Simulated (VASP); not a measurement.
Here is a VASP 6.6.1 calculation.

Contents of INCAR:

```
SYSTEM = InSb3
PREC     = Accurate       ! precision mode
ENCUT    = 500            ! plane-wave cutoff, eV
EDIFF    = 1E-6           ! SCF threshold, eV
ISMEAR   = 0              ! smearing method
SIGMA    = 0.02           ! smearing width, eV
LREAL    = .False.        ! projectors in reciprocal space
LASPH    = .True.         ! aspherical terms in the spheres
NELM     = 120            ! most SCF steps
ALGO     = Normal         ! electronic algorithm
ISIF     = 2              ! what is computed and relaxed
LWAVE    = .False.        ! write WAVECAR
LCHARG   = .True.         ! write CHGCAR
GGA      = PS             ! functional
LELF     = .True.         ! ELF
LVHAR    = .True.       
NBANDS   = 22             ! bands
GGA_COMPAT= .False.
```

Contents of KPOINTS:

```
Automatic mesh
0
Gamma
  6 6 6
  0 0 0
```

The input POSCAR:

```
InSb3
1.0
    4.8063670000      0.0000000000      0.0000000000
    0.0000000000      4.8063670000      0.0000000000
    0.0000000000      0.0000000000      4.8063670000
Sb In
3 1
Direct
    0.5000000000      0.5000000000      0.0000000000
    0.0000000000      0.5000000000      0.5000000000
    0.5000000000      0.0000000000      0.5020805735
    0.0000000000      0.0000000000      0.0000000000
```

Potentials or basis: VASP PAW PBE potentials, release 64 (Sb, In_d).

Command:

```sh
$ cat potpaw_PBE.64/Sb/POTCAR potpaw_PBE.64/In_d/POTCAR > POTCAR
$ mpirun -np 1 vasp_std > vasp.out
```

Question: Predict the pressure.

Answer: -2.7 GPa.

Question: What does it give for the band gap on the k mesh?

Answer: Zero (bands 14 and 15 overlap by 4.62 eV).

Question: Predict the largest force.

Answer: 0.010 eV/Å.

Forces on the atoms (eV/Å):
```
Sb   0.000  0.000  0.001
Sb   0.000  0.000 -0.010
Sb   0.000  0.000 -0.001
In   0.000  0.000  0.010
```

Caveat: the PAW data sets were made with another functional, which shifts forces and pressure a little; spin-orbit coupling is left out, which moves the levels of the heavy elements.

The PBEsol single point behind this (4 atoms in its input) took 1.9 min of wall time on one MPI rank of Intel Xeon 8481C. The host was shared with other jobs.
